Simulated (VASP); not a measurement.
A run of VASP 6.6.1 is set up as follows.

The input INCAR:

```
SYSTEM = HfO2
ALGO     = Normal         ! electronic algorithm
EDIFF    = 1E-6           ! SCF threshold, eV
ENCUT    = 600            ! plane-wave cutoff, eV
GGA      = PE             ! functional
GGA_COMPAT= .False.      
ISIF     = 2              ! what is computed and relaxed
ISMEAR   = 0              ! smearing method
LASPH    = .True.         ! aspherical terms in the spheres
LCHARG   = .False.        ! write CHGCAR
LREAL    = .False.        ! projectors in reciprocal space
LWAVE    = .False.        ! write WAVECAR
NBANDS   = 18             ! bands
NELM     = 120            ! most SCF steps
PREC     = Accurate       ! precision mode
SIGMA    = 0.1            ! smearing width, eV
```

The input KPOINTS:

```
k-points
0
Gamma
  6 6 6
  0 0 0
```

The input POSCAR:

```
HfO2
1.0
    0.0000000000      2.5575000000      2.5575000000
    2.5575000000      0.0000000000      2.5575000000
    2.5575000000      2.5575000000      0.0000000000
Hf O
1 2
Direct
    0.0000000000      0.0000000000      0.0000000000
    0.2500000000      0.2500000000      0.2500000000
    0.7500000000      0.7500000000      0.7500000000
```

Potentials or basis: VASP PAW PBE potentials, release 64 (Hf_pv, O).

Launch:

```console
$ cat potpaw_PBE.64/Hf_pv/POTCAR potpaw_PBE.64/O/POTCAR > POTCAR
$ mpirun -np 1 vasp_std > vasp.out
```

**Question.** What does it give for the pressure?

**Answer.** -6.2 GPa.

**Question.** Estimate the band gap on the k mesh.

**Answer.** 3.73 eV.

Caveat: the cell stands under tension; spin-orbit coupling is left out, which moves the levels of the heavy elements. A k mesh can miss the band edges.

Timing: the PBE single point behind this (3 atoms in its input) needed 14 s of wall time on one MPI rank of Intel Xeon 8481C. The host was shared with other jobs, which can slow a run.
